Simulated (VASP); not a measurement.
# CsPbBr3 (Pm-3m) in VASP: further runs, part 2 of 2

VASP 6.6.1. The steps go on from the part before.

## Step 3: Relaxation of cell and atoms, PBEsol

This run uses another cell than the first one, of 42.10 Å³/atom.

The input, INCAR:

```
PREC = Accurate ; ENCUT = 500
EDIFF = 1E-7 ; ISMEAR = 0
SIGMA = 0.02 ; LREAL = F
LASPH = T ; NELM = 120
ALGO = Normal ; ISIF = 3
LWAVE = F ; LCHARG = F
GGA = PS ; IBRION = 2
NSW = 100 ; EDIFFG = -0.005
GGA_COMPAT = F ; NELMIN = 4
```

The input, KPOINTS:

```
Automatic mesh
0
Gamma
  4 4 4
```

The input, POSCAR:

```
CsPbBr3
1.0
    5.9486308200      0.0000000000      0.0000000000
    0.0000000000      5.9486308200      0.0000000000
    0.0000000000      0.0000000000      5.9486308200
Cs Pb Br
1 1 3
Direct
    0.0000000000      0.0000000000      0.0000000000
    0.5000000000      0.5000000000      0.5000000000
    0.5000000000      0.5000000000      0.0000000000
    0.5000000000      0.0000000000      0.5000000000
    0.0000000000      0.5000000000      0.5000000000
```

Potentials or basis: VASP PAW PBE potentials, release 64 (Cs_sv, Pb_d, Br).

The run is started by

```console
$ cat potpaw_PBE.64/Cs_sv/POTCAR potpaw_PBE.64/Pb_d/POTCAR potpaw_PBE.64/Br/POTCAR > POTCAR
$ mpirun -np 1 vasp_std > vasp.out
```

OUTCAR:

```text
PREC = Accurate
   ENCUT = 500
   EDIFF = 1E-7
   ISMEAR = 0
   LREAL = F
   LASPH = T
   NELM = 120
   ISIF = 3
   GGA = PS
   IBRION = 2
   NSW = 100
   EDIFFG = -0.005
   NELMIN = 4

 ion  position               nearest neighbor table
   1  0.000  0.000  0.000-
   2  0.500  0.500  0.500-   3 2.97   4 2.97   5 2.97   3 2.97   4 2.97   5 2.97
   3  0.500  0.500  0.000-   2 2.97   2 2.97
   4  0.500  0.000  0.500-   2 2.97   2 2.97
   5  0.000  0.500  0.500-   2 2.97   2 2.97

  LATTYP: Found a simple cubic cell.
 ALAT       =     5.9486308200

  Lattice vectors:

 A1 = (   5.9486308200,   0.0000000000,   0.0000000000)
 A2 = (   0.0000000000,   5.9486308200,   0.0000000000)
 A3 = (   0.0000000000,   0.0000000000,   5.9486308200)

Analysis of symmetry for initial positions (statically):
=====================================================================
 Subroutine PRICEL returns:
 Original cell was already a primitive cell.

 Routine SETGRP: Setting up the symmetry group for a
 simple cubic supercell.

 Subroutine GETGRP returns: Found 48 space group operations
 (whereof 48 operations were pure point group operations)
 out of a pool of 48 trial point group operations.

The static configuration has the point symmetry O_h .

Analysis of symmetry for dynamics (positions and initial velocities):
=====================================================================
 Subroutine PRICEL returns:
 Original cell was already a primitive cell.

 Routine SETGRP: Setting up the symmetry group for a
 simple cubic supercell.

 Subroutine GETGRP returns: Found 48 space group operations
 (whereof 48 operations were pure point group operations)
 out of a pool of 48 trial point group operations.

The dynamic configuration has the point symmetry O_h .

 Subroutine INISYM returns: Found 48 space group operations
 (whereof 48 operations are pure point group operations),
 and found     1 'primitive' translations

----------------------------------------------------------------------------------------

                                     Primitive cell

  volume of cell :     210.4995

  direct lattice vectors                    reciprocal lattice vectors
     5.948630820  0.000000000  0.000000000     0.168105910  0.000000000  0.000000000
     0.000000000  5.948630820  0.000000000     0.000000000  0.168105910  0.000000000
     0.000000000  0.000000000  5.948630820     0.000000000  0.000000000  0.168105910

  length of vectors
     5.948630820  5.948630820  5.948630820     0.168105910  0.168105910  0.168105910

  position of ions in fractional coordinates (direct lattice)
     0.000000000  0.000000000  0.000000000
     0.500000000  0.500000000  0.500000000
     0.500000000  0.500000000  0.000000000
     0.500000000  0.000000000  0.500000000
     0.000000000  0.500000000  0.500000000

  ion indices of the primitive-cell ions
   primitive index   ion index
                 1           1
                 2           2
                 3           3
                 4           4
                 5           5

----------------------------------------------------------------------------------------

 KPOINTS: Automatic mesh

Automatic generation of k-mesh.
 Grid dimensions read from file:
 generate k-points for:    4    4    4

 Generating k-lattice:

  Cartesian coordinates                     Fractional coordinates (reciprocal lattice)
     0.042026478  0.000000000  0.000000000     0.250000000  0.000000000  0.000000000
     0.000000000  0.042026478  0.000000000     0.000000000  0.250000000  0.000000000
     0.000000000  0.000000000  0.042026478     0.000000000  0.000000000  0.250000000

  Length of vectors
     0.042026478  0.042026478  0.042026478

  Shift w.r.t. Gamma in fractional coordinates (k-lattice)
     0.000000000  0.000000000  0.000000000

 Subroutine IBZKPT returns following result:
 ===========================================

 Found     10 irreducible k-points:

 Following reciprocal coordinates:
            Coordinates               Weight
  0.000000  0.000000  0.000000      1.000000
  0.250000  0.000000  0.000000      6.000000
  0.500000  0.000000  0.000000      3.000000
  0.250000  0.250000  0.000000     12.000000
  0.500000  0.250000  0.000000     12.000000
  0.500000  0.500000  0.000000      3.000000
  0.250000  0.250000  0.250000      8.000000
  0.500000  0.250000  0.250000     12.000000
  0.500000  0.500000  0.250000      6.000000
  0.500000  0.500000  0.500000      1.000000
   k-points           NKPTS =     10   k-points in BZ     NKDIM =     10   number of bands    NBANDS=     26
   number of dos      NEDOS =    301   number of ions     NIONS =      5
   total plane-waves  NPLWV = 110592
   dimension x,y,z NGX =    48 NGY =   48 NGZ =   48
   dimension x,y,z NGXF=    96 NGYF=   96 NGZF=   96
   ions per type =               1   1   3
   NGX,Y,Z   is equivalent  to a cutoff of  13.41, 13.41, 13.41 a.u.
   NGXF,Y,Z  is equivalent  to a cutoff of  26.83, 26.83, 26.83 a.u.
 SYSTEM =  unknown system
   PREC   = accura    normal or accurate (medium, high low for compatibility)
   ISTART =      0    job   : 0-new  1-cont  2-samecut
   ICHARG =      2    charge: 1-file 2-atom 10-const
   ISPIN  =      1    spin polarized calculation?
   LNONCOLLINEAR =      F non collinear calculations
   LSORBIT =      F    spin-orbit coupling
   LASPH  =      T    aspherical Exc in radial PAW
   ENCUT  =  500.0 eV  36.75 Ry    6.06 a.u.  10.85 10.85 10.85*2*pi/ulx,y,z
   NELM   =    120;   NELMIN=  4; NELMDL= -5     # of ELM steps
   EDIFF  = 0.1E-06   stopping-criterion for ELM
   LREAL  =      F    real-space projection
   EDIFFG = -.5E-02   stopping-criterion for IOM
   NSW    =    100    number of steps for IOM
   IBRION =      2    ionic relax: 0-MD 1-quasi-New 2-CG
   NFREE  =      1    steps in history (QN), initial steepest desc. (CG)
   ISIF   =      3    stress and relaxation
   ISYM   =      2    0-nonsym 1-usesym 2-fastsym
   POTIM  = 0.5000    time-step for ionic-motion
   TEBEG  =    0.0;   TEEND  =   0.0 temperature during run
   PSTRESS=    0.0 pullay stress
   NELECT =      44.0000    total number of electrons
   NUPDOWN=      -1.0000    fix difference up-down
   EMIN   =  10.00;   EMAX   =-10.00  energy-range for DOS
   EFERMI =   0.00;   METHOD = LEGACY
   ISMEAR =     0;   SIGMA  =   0.02  broadening in eV -4-tet -1-fermi 0-gaus
   EFERMI_NEDOS =   21; number of points for ismear=-14 and -15
   IALGO  =     38    algorithm
   IMIX   =      4    mixing-type and parameters
     AMIX     =   0.40;   BMIX     =  1.00
     AMIX_MAG =   1.60;   BMIX_MAG =  1.00
  volume/ion in A,a.u.               =      42.10       284.10
  Fermi-wavevector in a.u.,A,eV,Ry     =   0.971573  1.836006 12.843271  0.943954
  Thomas-Fermi vector in A             =   2.101801
   LORBIT       =      0    0 simple, 1 ext, 2 COOP (PROOUT), +10 PAW based schemes
   GGA     = PS    functional components
   LHFCALC =     F    Hartree Fock is set to
   AEXX    =    0.0000 exact exchange contribution
   IVDW    =     0    specifies the selected vdW correction
   LEPSILON=     F    determine dielectric tensor
   LRPA    =     F    only Hartree local field effects (RPA)
 conjugate gradient relaxation of ions
 non-spin polarized calculation
 Gauss-broadening in eV      SIGMA  =   0.02
  energy-cutoff  :      500.00
  volume of cell :      210.50
 maximum number of plane-waves:      5400
 NGX is ok and might be reduce to    48
   NGX = 21   NGY = 21   NGZ = 21

--------------------------------------- Ionic step        1  -------------------------------------------

 number of electron      43.9999990 magnetization

 Free energy of the ion-electron system (eV)
  ---------------------------------------------------
  ext. energy  EPLUGINS =         0.00000000
  ---------------------------------------------------
  free energy    TOTEN  =       -16.75994380 eV

  energy without entropy =      -16.75994380  energy(sigma->0) =      -16.75994380

------------------------ aborting loop because EDIFF is reached ----------------------------------------

  FORCE on cell =-STRESS in cart. coord.  units (eV):
  Direction    XX          YY          ZZ          XY          YZ          ZX
  --------------------------------------------------------------------------------------
  -------------------------------------------------------------------------------------
  Total       -0.8893376     -0.8893376     -0.8893376     -0.0000000      0.0000000     -0.0000000
  in kB       -6.7690259     -6.7690259     -6.7690259     -0.0000000      0.0000000     -0.0000000
  external PRESSURE =      -6.7690259 kB  Pullay stress =       0.0000000 kB
[... 63 lines left out ...]
  energy  without entropy=      -16.7743917302  energy(sigma->0) =      -16.77439173

--------------------------------------- Ionic step        3  -------------------------------------------

 number of electron      43.9999998 magnetization

 Free energy of the ion-electron system (eV)
  ---------------------------------------------------
  ext. energy  EPLUGINS =         0.00000000
  ---------------------------------------------------
  free energy    TOTEN  =       -16.77529115 eV

  energy without entropy =      -16.77529115  energy(sigma->0) =      -16.77529115

 E-fermi :   1.2751     XC(G=0):  -7.7918

 val. band max:        1.1386192727   @ k =   0.5000   0.5000   0.5000
 cond. band min:       2.5832015637   @ k =   0.5000   0.5000   0.5000
 fundamental gap:      1.4445822910
 Fermi energy:         1.2750852656

 k-point     1 :       0.0000    0.0000    0.0000
  band No.  band energies     occupation
      1     -20.2861      2.00000
      2     -15.6745      2.00000
      3     -15.6745      2.00000
      4     -15.5100      2.00000
      5     -15.5100      2.00000
      6     -15.5100      2.00000
[... 311 lines left out ...]
  FREE ENERGIE OF THE ION-ELECTRON SYSTEM (eV)
  ---------------------------------------------------
  free  energy   TOTEN  =       -16.7752911484 eV

  energy  without entropy=      -16.7752911484  energy(sigma->0) =      -16.77529115

 reached required accuracy - stopping structural energy minimisation
```

OSZICAR:

```text
N       E                     dE             d eps       ncg     rms          rms(c)
DAV:   1     0.392626998181E+03    0.39263E+03   -0.18276E+04   520   0.144E+03
DAV:   2     0.267498464039E+02   -0.36588E+03   -0.35912E+03   668   0.325E+02
DAV:   3    -0.155636731677E+02   -0.42314E+02   -0.42056E+02   596   0.121E+02
[... 28 lines left out ...]
DAV:   4    -0.167752907193E+02    0.11889E-04   -0.26993E-04   610   0.111E-01    0.747E-02
DAV:   5    -0.167752891519E+02    0.15674E-05   -0.10015E-04   590   0.917E-02    0.125E-02
DAV:   6    -0.167752913012E+02   -0.21493E-05   -0.10855E-05   666   0.344E-02    0.286E-03
DAV:   7    -0.167752912462E+02    0.55038E-07   -0.14937E-06   620   0.857E-03    0.973E-04
DAV:   8    -0.167752911484E+02    0.97788E-07   -0.11954E-07   412   0.315E-03
   3 F= -.16775291E+02 E0= -.16775291E+02  d E =-.153473E-01
```

CONTCAR:

```text
CsPbBr3
   1.00000000000000
     5.8814030703273632    0.0000000000000000   -0.0000000000000000
    -0.0000000000000000    5.8814030703273632   -0.0000000000000000
     0.0000000000000000    0.0000000000000000    5.8814030703273632
  Cs              Pb              Br
     1     1     3
Direct
     0.0000000000000000    0.0000000000000000    0.0000000000000000
     0.5000000000000000    0.5000000000000000    0.5000000000000000
     0.5000000000000000    0.5000000000000000    0.0000000000000000
     0.5000000000000000    0.0000000000000000    0.5000000000000000
     0.0000000000000000    0.5000000000000000    0.5000000000000000

  0.00000000E+00  0.00000000E+00  0.00000000E+00
  0.00000000E+00  0.00000000E+00  0.00000000E+00
  0.00000000E+00  0.00000000E+00  0.00000000E+00
  0.00000000E+00  0.00000000E+00  0.00000000E+00
  0.00000000E+00  0.00000000E+00  0.00000000E+00
```

Wall time 4.6 min (1 thread of Intel Xeon 8259CL, shared host); peak memory 0.36 GiB.

What came out:

```
Free energy                           : -16.7753 eV
Relaxed volume                        : 40.69 Å³/atom
Relaxed cell                          : a = 5.881 Å, b = 5.881 Å, c = 5.881 Å, α = 90.00°, β = 90.00°, γ = 90.00°
Space group after relaxing (to 0.1 Å) : Pm-3m (No. 221)
Energy gained by relaxing             : 3.1 meV/atom
Ionic steps                           : 3
Pressure after relaxing               : 0.0 GPa
Band gap on the k mesh                : 1.44 eV
```

Step by step:
```csv
step,energy change (eV),largest force (eV/Å),pressure (GPa),volume (Å³)
1,0.0000,0.0000,-0.68,210.50
2,-0.0144,0.0000,-0.17,205.13
3,-0.0153,0.0000,0.00,203.44
```

Final structure:
```cif
data_structure
_symmetry_space_group_name_H-M 'P 1'
_symmetry_Int_Tables_number 1
_cell_length_a 5.8814
_cell_length_b 5.8814
_cell_length_c 5.8814
_cell_angle_alpha 90.000
_cell_angle_beta 90.000
_cell_angle_gamma 90.000
_cell_volume 203.44
loop_
_atom_site_label
_atom_site_type_symbol
_atom_site_fract_x
_atom_site_fract_y
_atom_site_fract_z
_atom_site_occupancy
Cs1 Cs 0.00000 0.00000 0.00000 1
Pb1 Pb 0.50000 0.50000 0.50000 1
Br1 Br 0.50000 0.50000 0.00000 1
Br2 Br 0.50000 0.00000 0.50000 1
Br3 Br 0.00000 0.50000 0.50000 1
```

Caveat: the PAW data sets were made with another functional, which shifts forces and pressure a little; spin-orbit coupling is left out, which moves the levels of the heavy elements. A k mesh can miss the band edges.

## Step 4: Single point, PBEsol

The input, INCAR:

```
PREC     = Accurate       # precision mode
ENCUT    = 500            # plane-wave cutoff, eV
EDIFF    = 1E-6           # SCF threshold, eV
ISMEAR   = 0              # smearing method
SIGMA    = 0.02           # smearing width, eV
LREAL    = False          # projectors in reciprocal space
LASPH    = True           # aspherical terms in the spheres
NELM     = 120            # most SCF steps
ALGO     = Normal         # electronic algorithm
ISIF     = 2              # what is computed and relaxed
LWAVE    = False          # write WAVECAR
LCHARG   = True           # write CHGCAR
GGA      = PS             # functional
LELF     = True           # ELF
LVHAR    = True         
NBANDS   = 104            # bands
GGA_COMPAT= False
```

The input, KPOINTS:

```
Automatic mesh
0
Gamma
  2 2 2
  0.5 0.5 0.5
```

The input, POSCAR:

```
CsPbBr3
1.0
   -5.8796645524      5.8796645524      5.8796645524
    5.8796645524     -5.8796645524      5.8796645524
    5.8796645524      5.8796645524     -5.8796645524
Cs Pb Br
4 4 12
Direct
    0.0000000000      0.0000000000      0.0000000000
    0.5000000000      0.5000000000      0.0000000000
    0.5000000000      0.0000000000      0.5000000000
    0.0000000000      0.5000000000      0.5000000000
    0.5000000000      0.5000000000      0.5000000000
    0.0000000000      0.0000000000      0.5000000000
    0.0000000000      0.5000000000      0.0000000000
    0.5000000000      0.0000000000      0.0000000000
    0.2500000000      0.2500000000      0.5000000000
    0.7500000000      0.7500000000      0.5000000000
    0.7500000000      0.2500000000      0.0000000000
    0.2500000000      0.7500000000      0.0000000000
    0.2500000000      0.5000000000      0.2500000000
    0.7500000000      0.0000000000      0.2500000000
    0.7500000000      0.5000000000      0.7500000000
    0.2500000000      0.0000000000      0.7500000000
    0.5000000000      0.2500000000      0.2500000000
    0.0000000000      0.7500000000      0.2500000000
    0.0000000000      0.2500000000      0.7500000000
    0.5000000000      0.7500000000      0.7500000000
```

The run is started by

```console
$ cat potpaw_PBE.64/Cs_sv/POTCAR potpaw_PBE.64/Pb_d/POTCAR potpaw_PBE.64/Br/POTCAR > POTCAR
$ mpirun -np 1 vasp_std > vasp.out
```

Run time: 20 min. Hardware: 1 thread of Intel Xeon 8259CL, shared host; peak memory 1 GiB.

It converged, with:

```yaml
Free_energy: -67.0999 eV
Pressure: 0.0 GPa
Band_gap_on_the_k_mesh: 2.29 eV
```

Levels at points of the mesh, in eV from the valence-band top:
```
           k point  band 86  band 87  band 88  band 89  band 90  band 91
(0.25, 0.25, 0.25)    -1.34    -1.34    -1.34     4.16     4.16     4.16
```

Caveat: the PAW data sets were made with another functional, which shifts forces and pressure a little; spin-orbit coupling is left out, which moves the levels of the heavy elements; a shifted mesh leaves out Γ, where band edges can lie.

## Step 5: Summary

| task | cell | k mesh | gap on the mesh (eV) | pressure (GPa) |
| --- | --- | --- | --- | --- |
| single point | a = 5.880 Å, 5 atoms, atomic positions A | 4 × 4 × 4 | 1.44 | 0.0 |
| relaxation of cell and atoms | relaxed from a = 5.949 Å, 5 atoms, atomic positions A | 4 × 4 × 4 | 1.44 | 0.0 |
| single point | a = 10.184 Å, angles 109.5°, 20 atoms, atomic positions B | 2 × 2 × 2, shifted | 2.29 | 0.0 |

Alike in all rows: level PBEsol; potentials or basis VASP PAW PBE potentials, release 64 (Cs_sv, Pb_d, Br); no spin polarisation; cutoff (eV) 500; smearing gaussian 0.02 eV.

Caveats: the PAW data sets were made with another functional, which shifts forces and pressure a little; spin-orbit coupling is left out, which moves the levels of the heavy elements; a shifted mesh leaves out Γ, where band edges can lie (at least some runs).

Total energies depend on the potentials used, so only differences within one code and one set of settings carry meaning.
